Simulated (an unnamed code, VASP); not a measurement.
**Pt in VASP and in the unnamed code**

INCAR

```
PREC = Accurate ; ENCUT = 520
EDIFF = 1E-6 ; ISMEAR = 0
SIGMA = 0.15 ; LREAL = False
LASPH = True ; NELM = 60
ALGO = Fast ; ISIF = 2
LWAVE = False ; LCHARG = False
GGA = PS ; NBANDS = 11
```

KPOINTS

```
Automatic mesh
0
Gamma
  26 26 26
```

Contents of POSCAR:

```
Pt
1.0
   -1.6072847192      1.5136564832      1.5604706012
    1.6072847192     -1.5136564832      1.5604706012
    1.6072847192      1.5136564832     -1.5604706012
Pt
1
Direct
    0.0000000000      0.0000000000      0.0000000000
```

Input for the unnamed code:

```yaml
crystal:
  lattice:
    - [-1.6072847192, 1.5136564832, 1.5604706012]
    - [1.6072847192, -1.5136564832, 1.5604706012]
    - [1.6072847192, 1.5136564832, -1.5604706012]
  atoms:
    - { symbol: Pt, position: [0.0, 0.0, 0.0] }
basis:
  ecutwfc: 420
kpoints:
  mp_grid: { grid: [26, 26, 26] }
hamiltonian:
  xc: pbesol
scf:
  occupations: { method: gaussian, width: 0.15 }
output:
  forces: true
  stress: true
  eigenvalues: true
```

Change from the starting cell: strain +0.0300 x Voigt [1, -1, 0, 0, 0, 0], atoms carried along.

Alike in both runs: task single point; functional PBEsol; k mesh 26 × 26 × 26; occupations gaussian, width 0.15 eV; no spin polarisation.

```csv
,VASP,unnamed code
version,VASP 6.6.1,unnamed code
potentials or method,"VASP PAW PBE potentials, release 64 (Pt)","scalar-relativistic, plane waves, PAW"
plane-wave cutoff (eV),520,420
valence electrons in the cell,10,18
```

|  | VASP | unnamed code | unnamed code less VASP |
| --- | --- | --- | --- |
| gap on the k mesh at the Fermi level (eV) | none | none | - |
| pressure (GPa) | -0.1 | 0.2 | +0.37 |
| traceless stress, the component that is largest in VASP (GPa) | -3.03 | -3.03 | -0.001 |

VASP's potentials were made for PBE, not for PBEsol. A gap of «none» marks a metal or a gap that the smearing closes. VASP's potentials hold 10 valence electrons a cell and the unnamed code's 18, so a difference there can come from the potentials and not from the codes.

Spin-orbit coupling is off throughout.

How long it took:

- unnamed code: 24 s of wall time on 1 thread of an Arm Neoverse V1, started by `dft run input.yaml --threads 1 --pin off --max-ram 2560MiB --backend cpu --events-out ev --progress --plain --runs-dir out`.

Each time is that of a single run on a shared host, so it is rough. A run may also have computed things that aren't shown. The unnamed code was a development build.
